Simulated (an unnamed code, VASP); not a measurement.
**GaCu in VASP and in the unnamed code**

```
CELL_PARAMETERS angstrom
0.00000 2.49861 2.49861
2.49861 0.00000 2.49861
2.49861 2.49861 0.00000
ATOMIC_POSITIONS crystal
Ga 0.50000 0.50000 0.50000
Cu 0.00000 0.00000 0.00000
```

Alike in both runs: task relaxation of cell and atoms; functional PBE; k mesh 6 × 6 × 6; occupations gaussian, width 0.1 eV; no spin polarisation.

|  | VASP | unnamed code |
| --- | --- | --- |
| version | VASP 6.6.1 | unnamed code |
| potentials or method | VASP PAW PBE potentials, release 64 (Ga_d, Cu) | scalar-relativistic, plane waves, PAW |
| plane-wave cutoff (eV) | 600 | 420 |
| valence electrons in the cell | 24 | 32 |

|  | VASP | unnamed code | unnamed code less VASP |
| --- | --- | --- | --- |
| gap on the k mesh at the Fermi level, each at its own relaxed structure (eV) | none | none | - |
| relaxed volume (Å³/atom) | 16.54 | 16.45 | -0.083 |
| relaxed length of the cell vector where the two differ most in proportion (Å) | 3.603 | 3.597 | -0.0060 |

A gap of «none» marks a metal or a gap that the smearing closes. VASP's potentials hold 24 valence electrons a cell and the unnamed code's 32, so a difference there can come from the potentials and not from the codes.

The k mesh is coarse, so the values compare programs but aren't converged.

Cost of the runs:

- unnamed code: 3.6 s of wall time on 1 thread of an Arm Neoverse V1, started by `dft run input.yaml --threads 1 --pin off --max-ram 2048MiB --backend cpu --events-out ev --progress --plain --runs-dir out`.

Each run was timed once on a host shared with other jobs, which can slow it. The unnamed code's time covers its whole relaxation, of 4 steps. The unnamed code was a development build. These times show the scale of the cost.
